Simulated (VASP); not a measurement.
# Cs3Sc2 (P4/mmm) in VASP: notebook

Cs3Sc2 is run at these levels: PBE; tasks: single point.

All numbers are computed with VASP 6.6.1; they aren't measurements. Logs are shortened: lines on timing, memory, paths and dates and some standing lists are left out, and cuts for length are marked.

### Step 1. The cell of the first run

It takes space group P4/mmm (No. 123, tetragonal). The conventional cell has a = 6.974 Å, b = 6.974 Å, c = 6.067 Å, α = 90.00°, β = 90.00°, γ = 90.00°. Within 4.7 Å of Cs (site symmetry mmm) lie 2 Cs at 3.49 Å and 8 Sc at 4.62 Å. Within 4.0 Å of Cs (site symmetry 4/mmm) lie 2 Sc at 3.03 Å and 4 Cs at 3.49 Å. Within 4.0 Å of Sc (site symmetry 4/mmm) lie 2 Cs at 3.03 Å.

The cell was generated, and may not be a known phase.

### Step 2. Single point, PBE

Input file INCAR:

```
  PREC = Accurate
  ENCUT = 500
  EDIFF = 1E-6
  ISMEAR = 0
  SIGMA = 0.2
  LREAL = F
  LASPH = T
  NELM = 120
  ALGO = Normal
  ISIF = 2
  LWAVE = F
  LCHARG = F
  GGA = PE
  NBANDS = 32
  GGA_COMPAT = F
```

Input file KPOINTS:

```
regular mesh
0
Gamma
  3 3 3
```

Input file POSCAR:

```
Cs3Sc2
1.0
    6.9735305895      0.0000000000      0.0000000000
    0.0000000000      6.9735305895      0.0000000000
    0.0000000000      0.0000000000      6.0673697142
Cs Sc
3 2
Direct
    0.5000000000      0.0000000000      0.0000000000
    0.0000000000      0.5000000000      0.0000000000
    0.0000000000      0.0000000000      0.0000000000
    0.5000000000      0.5000000000      0.5000000000
    0.0000000000      0.0000000000      0.5000000000
```

Potentials or basis: VASP PAW PBE potentials, release 64 (Cs_sv, Sc_sv).

Launch:

```bash
cat potpaw_PBE.64/Cs_sv/POTCAR potpaw_PBE.64/Sc_sv/POTCAR > POTCAR
mpirun -np 1 vasp_std > vasp.out
```

OUTCAR:

```text
PREC = Accurate
   ENCUT = 500
   EDIFF = 1E-6
   ISMEAR = 0
   LREAL = F
   LASPH = T
   NELM = 120
   ISIF = 2
   GGA = PE

 ion  position               nearest neighbor table
   1  0.500  0.000  0.000-
   2  0.000  0.500  0.000-
   3  0.000  0.000  0.000-   5 3.03   5 3.03
   4  0.500  0.500  0.500-
   5  0.000  0.000  0.500-   3 3.03   3 3.03

  LATTYP: Found a simple tetragonal cell.
 ALAT       =     6.9735305895
 C/A-ratio  =     0.8700570875

  Lattice vectors:

 A1 = (   6.9735305895,   0.0000000000,   0.0000000000)
 A2 = (   0.0000000000,   6.9735305895,   0.0000000000)
 A3 = (   0.0000000000,   0.0000000000,   6.0673697142)

Analysis of symmetry for initial positions (statically):
=====================================================================
 Subroutine PRICEL returns:
 Original cell was already a primitive cell.

 Routine SETGRP: Setting up the symmetry group for a
 simple tetragonal supercell.

 Subroutine GETGRP returns: Found 16 space group operations
 (whereof 16 operations were pure point group operations)
 out of a pool of 16 trial point group operations.

The static configuration has the point symmetry D_4h.

Analysis of symmetry for dynamics (positions and initial velocities):
=====================================================================
 Subroutine PRICEL returns:
 Original cell was already a primitive cell.

 Routine SETGRP: Setting up the symmetry group for a
 simple tetragonal supercell.

 Subroutine GETGRP returns: Found 16 space group operations
 (whereof 16 operations were pure point group operations)
 out of a pool of 16 trial point group operations.

The dynamic configuration has the point symmetry D_4h.

 Subroutine INISYM returns: Found 16 space group operations
 (whereof 16 operations are pure point group operations),
 and found     1 'primitive' translations

----------------------------------------------------------------------------------------

                                     Primitive cell

  volume of cell :     295.0570

  direct lattice vectors                    reciprocal lattice vectors
     6.973530590  0.000000000  0.000000000     0.143399385  0.000000000  0.000000000
     0.000000000  6.973530590  0.000000000     0.000000000  0.143399385  0.000000000
     0.000000000  0.000000000  6.067369714     0.000000000  0.000000000  0.164816065

  length of vectors
     6.973530590  6.973530590  6.067369714     0.143399385  0.143399385  0.164816065

  position of ions in fractional coordinates (direct lattice)
     0.500000000  0.000000000  0.000000000
     0.000000000  0.500000000  0.000000000
     0.000000000  0.000000000  0.000000000
     0.500000000  0.500000000  0.500000000
     0.000000000  0.000000000  0.500000000

  ion indices of the primitive-cell ions
   primitive index   ion index
                 1           1
                 2           2
                 3           3
                 4           4
                 5           5

----------------------------------------------------------------------------------------

 KPOINTS: regular mesh

Automatic generation of k-mesh.
 Grid dimensions read from file:
 generate k-points for:    3    3    3

 Generating k-lattice:

  Cartesian coordinates                     Fractional coordinates (reciprocal lattice)
     0.047799795  0.000000000  0.000000000     0.333333333  0.000000000  0.000000000
     0.000000000  0.047799795  0.000000000     0.000000000  0.333333333  0.000000000
     0.000000000  0.000000000  0.054938688     0.000000000  0.000000000  0.333333333

  Length of vectors
     0.047799795  0.047799795  0.054938688

  Shift w.r.t. Gamma in fractional coordinates (k-lattice)
     0.000000000  0.000000000  0.000000000

 Subroutine IBZKPT returns following result:
 ===========================================

 Found      6 irreducible k-points:

 Following reciprocal coordinates:
            Coordinates               Weight
  0.000000  0.000000  0.000000      1.000000
  0.333333  0.000000  0.000000      4.000000
  0.333333  0.333333  0.000000      4.000000
  0.000000  0.000000  0.333333      2.000000
  0.333333  0.000000  0.333333      8.000000
  0.333333  0.333333  0.333333      8.000000
   k-points           NKPTS =      6   k-points in BZ     NKDIM =      6   number of bands    NBANDS=     32
   number of dos      NEDOS =    301   number of ions     NIONS =      5
   total plane-waves  NPLWV = 139968
   dimension x,y,z NGX =    54 NGY =   54 NGZ =   48
   dimension x,y,z NGXF=   108 NGYF=  108 NGZF=   96
   ions per type =               3   2
   NGX,Y,Z   is equivalent  to a cutoff of  12.87, 12.87, 13.15 a.u.
   NGXF,Y,Z  is equivalent  to a cutoff of  25.75, 25.75, 26.30 a.u.
 SYSTEM =  unknown system
   PREC   = accura    normal or accurate (medium, high low for compatibility)
   ISTART =      0    job   : 0-new  1-cont  2-samecut
   ICHARG =      2    charge: 1-file 2-atom 10-const
   ISPIN  =      1    spin polarized calculation?
   LNONCOLLINEAR =      F non collinear calculations
   LSORBIT =      F    spin-orbit coupling
   LASPH  =      T    aspherical Exc in radial PAW
   ENCUT  =  500.0 eV  36.75 Ry    6.06 a.u.  12.71 12.71 11.06*2*pi/ulx,y,z
   NELM   =    120;   NELMIN=  2; NELMDL= -5     # of ELM steps
   EDIFF  = 0.1E-05   stopping-criterion for ELM
   LREAL  =      F    real-space projection
   EDIFFG = 0.1E-04   stopping-criterion for IOM
   NSW    =      0    number of steps for IOM
   IBRION =     -1    ionic relax: 0-MD 1-quasi-New 2-CG
   NFREE  =      0    steps in history (QN), initial steepest desc. (CG)
   ISIF   =      2    stress and relaxation
   ISYM   =      2    0-nonsym 1-usesym 2-fastsym
   POTIM  = 0.5000    time-step for ionic-motion
   TEBEG  =    0.0;   TEEND  =   0.0 temperature during run
   PSTRESS=    0.0 pullay stress
   NELECT =      49.0000    total number of electrons
   NUPDOWN=      -1.0000    fix difference up-down
   EMIN   =  10.00;   EMAX   =-10.00  energy-range for DOS
   EFERMI =   0.00;   METHOD = LEGACY
   ISMEAR =     0;   SIGMA  =   0.20  broadening in eV -4-tet -1-fermi 0-gaus
   EFERMI_NEDOS =   21; number of points for ismear=-14 and -15
   IALGO  =     38    algorithm
   IMIX   =      4    mixing-type and parameters
     AMIX     =   0.40;   BMIX     =  1.00
     AMIX_MAG =   1.60;   BMIX_MAG =  1.00
  volume/ion in A,a.u.               =      59.01       398.23
  Fermi-wavevector in a.u.,A,eV,Ry     =   0.899853  1.700476 11.017119  0.809735
  Thomas-Fermi vector in A             =   2.022738
   LORBIT       =      0    0 simple, 1 ext, 2 COOP (PROOUT), +10 PAW based schemes
   GGA     = PE    functional components
   LHFCALC =     F    Hartree Fock is set to
   AEXX    =    0.0000 exact exchange contribution
   IVDW    =     0    specifies the selected vdW correction
   LEPSILON=     F    determine dielectric tensor
   LRPA    =     F    only Hartree local field effects (RPA)
 non-spin polarized calculation
 Gauss-broadening in eV      SIGMA  =   0.20
  energy-cutoff  :      500.00
  volume of cell :      295.06
 maximum number of plane-waves:      7508
 NGX is ok and might be reduce to    54

 number of electron      49.0000000 magnetization

 Free energy of the ion-electron system (eV)
  ---------------------------------------------------
  ext. energy  EPLUGINS =         0.00000000
  ---------------------------------------------------
  free energy    TOTEN  =        -8.17392646 eV

  energy without entropy =       -7.83408983  energy(sigma->0) =       -8.00400814

 E-fermi :   1.3442     XC(G=0):  -7.1002

 val. band max:        1.3396429789   @ k =   0.3333   0.0000   0.0000
 cond. band min:       1.3771637693   @ k =   0.0000   0.0000   0.3333
 fundamental gap:      0.0375207904
 Fermi energy:         1.3441635509

 k-point     1 :       0.0000    0.0000    0.0000
  band No.  band energies     occupation
      1     -49.9549      2.00000
      2     -49.1774      2.00000
      3     -28.5611      2.00000
      4     -28.5443      2.00000
      5     -28.5443      2.00000
      6     -27.8576      2.00000
[... 24 lines left out ...]
     31       2.1877      0.00000
     32       2.2167      0.00000

 k-point     2 :       0.3333    0.0000    0.0000
  band No.  band energies     occupation
      1     -49.9549      2.00000
      2     -49.1774      2.00000
      3     -28.5611      2.00000
      4     -28.5443      2.00000
      5     -28.5443      2.00000
      6     -27.8576      2.00000
[... 24 lines left out ...]
     31       1.7767      0.00222
     32       2.1593      0.00000

 k-point     3 :       0.3333    0.3333    0.0000
  band No.  band energies     occupation
      1     -49.9549      2.00000
      2     -49.1774      2.00000
      3     -28.5611      2.00000
      4     -28.5443      2.00000
      5     -28.5443      2.00000
      6     -27.8576      2.00000
[... 24 lines left out ...]
     31       1.9009      0.00008
     32       2.2593      0.00000

 k-point     4 :       0.0000    0.0000    0.3333
  band No.  band energies     occupation
      1     -49.9549      2.00000
      2     -49.1773      2.00000
      3     -28.5612      2.00000
      4     -28.5443      2.00000
      5     -28.5443      2.00000
      6     -27.8576      2.00000
[... 24 lines left out ...]
     31       2.1338      0.00000
     32       2.1480      0.00000

 k-point     5 :       0.3333    0.0000    0.3333
  band No.  band energies     occupation
      1     -49.9549      2.00000
      2     -49.1773      2.00000
      3     -28.5612      2.00000
      4     -28.5443      2.00000
      5     -28.5443      2.00000
      6     -27.8576      2.00000
[... 24 lines left out ...]
     31       2.0570      0.00000
     32       2.1835      0.00000

 k-point     6 :       0.3333    0.3333    0.3333
  band No.  band energies     occupation
      1     -49.9549      2.00000
      2     -49.1773      2.00000
      3     -28.5612      2.00000
      4     -28.5443      2.00000
      5     -28.5443      2.00000
      6     -27.8576      2.00000
[... 24 lines left out ...]
     31       2.1567      0.00000
     32       2.1881      0.00000

------------------------ aborting loop because EDIFF is reached ----------------------------------------

  FORCE on cell =-STRESS in cart. coord.  units (eV):
  Direction    XX          YY          ZZ          XY          YZ          ZX
  --------------------------------------------------------------------------------------
  -------------------------------------------------------------------------------------
  Total        0.0755331      0.0755331      0.1493193      0.0000000      0.0000000      0.0000000
  in kB        0.4101495      0.4101495      0.8108131      0.0000000      0.0000000      0.0000000
  external PRESSURE =       0.5437040 kB  Pullay stress =       0.0000000 kB

 VOLUME and BASIS-vectors are now :
 -----------------------------------------------------------------------------
  energy-cutoff  :      500.00
  volume of cell :      295.06
      direct lattice vectors                 reciprocal lattice vectors
     6.973530590  0.000000000  0.000000000     0.143399385  0.000000000  0.000000000
     0.000000000  6.973530590  0.000000000     0.000000000  0.143399385  0.000000000
     0.000000000  0.000000000  6.067369714     0.000000000  0.000000000  0.164816065

 POSITION                                       TOTAL-FORCE (eV/Angst)
 -----------------------------------------------------------------------------------
      3.48677      0.00000      0.00000         0.000000      0.000000      0.000000
      0.00000      3.48677      0.00000         0.000000      0.000000      0.000000
      0.00000      0.00000      0.00000         0.000000      0.000000      0.000000
      3.48677      3.48677      3.03368         0.000000      0.000000      0.000000
      0.00000      0.00000      3.03368         0.000000      0.000000      0.000000
 -----------------------------------------------------------------------------------
    total drift:                                0.000000     -0.000000      0.000000

  FREE ENERGIE OF THE ION-ELECTRON SYSTEM (eV)
  ---------------------------------------------------
  free  energy   TOTEN  =        -8.1739264597 eV

  energy  without entropy=       -7.8340898284  energy(sigma->0) =       -8.00400814
```

Run time: 1.7 min. Hardware: 1 thread of Intel Xeon 8481C, shared host; peak memory 0.37 GiB.

Results:

```yaml
Free_energy: -8.1739 eV
Pressure: 0.1 GPa
Band_gap_on_the_k_mesh: zero (an odd number of electrons rules out a gap without spin polarisation)
```

Caveat: spin-orbit coupling is left out, which moves the levels of the heavy elements.

### Step 3. Single point, PBE

This run uses another cell than the first one, of 61.80 Å³/atom.

Input file INCAR:

```
  ALGO = Normal
  EDIFF = 1E-6
  ENCUT = 500
  GGA = PE
  GGA_COMPAT = F
  ISIF = 2
  ISMEAR = 0
  LASPH = T
  LCHARG = T
  LELF = T
  LREAL = F
  LVHAR = T
  LWAVE = F
  NBANDS = 32
  NELM = 120
  PREC = Accurate
  SIGMA = 0.1
```

Input file KPOINTS:

```
k-points
0
Gamma
  4 4 1
```

Input file POSCAR:

```
Cs3Sc2
1.0
    4.2920859158      0.0000000000      0.0000000000
    0.0000000000      4.2920859158      0.0000000000
    0.0000000000      0.0000000000     16.7743295029
Cs Sc
3 2
Direct
    0.5000000000      0.5000000000      0.5000000000
    0.0000000000      0.0000000000      0.7828971708
    0.0000000000      0.0000000000      0.2171028292
    0.5000000000      0.5000000000      0.0000000000
    0.0000000000      0.0000000000      0.0000000000
```

Potentials or basis: VASP PAW PBE potentials, release 64 (Cs_sv, Sc_sv).

Launch:

```bash
cat potpaw_PBE.64/Cs_sv/POTCAR potpaw_PBE.64/Sc_sv/POTCAR > POTCAR
mpirun -np 1 vasp_std > vasp.out
```

Wall time 81 s (1 thread of Intel Xeon (Emerald Rapids), shared host); peak memory 0.36 GiB.

It converged, with:

```yaml
Free_energy: -12.4543 eV
Pressure: -0.1 GPa
Band_gap_on_the_k_mesh: zero (an odd number of electrons rules out a gap without spin polarisation)
```

Forces in eV/Å, atoms in the order of the input:
```
Cs   0.000  0.000  0.000
Cs   0.000  0.000 -0.002
Cs   0.000  0.000  0.002
Sc   0.000  0.000  0.000
Sc   0.000  0.000  0.000
```

Stress tensor (GPa, compression positive):
```
-0.09  0.00  0.00
 0.00 -0.09  0.00
 0.00  0.00 -0.22
```

Levels at points of the mesh, in eV from the Fermi level:
```tsv
k point	band 21	band 22	band 23	band 24	band 25	band 26	band 27	band 28
(0.00, 0.00, 0.00)	-3.63	-1.73	-1.38	-1.13	-0.54	-0.26	0.33	0.51
(0.50, 0.00, 0.00)	-1.63	-1.53	-0.34	-0.23	0.09	0.45	0.55	0.86
(0.50, 0.50, 0.00)	-0.73	-0.64	-0.52	-0.52	-0.08	0.23	0.26	0.27
```

Caveat: the k points lie up to 0.37 Å⁻¹ apart, too coarse for converged energies and pressures of a metal; spin-orbit coupling is left out, which moves the levels of the heavy elements.

The gap in the log of VASP goes by the Fermi energy; the results here count the filled bands.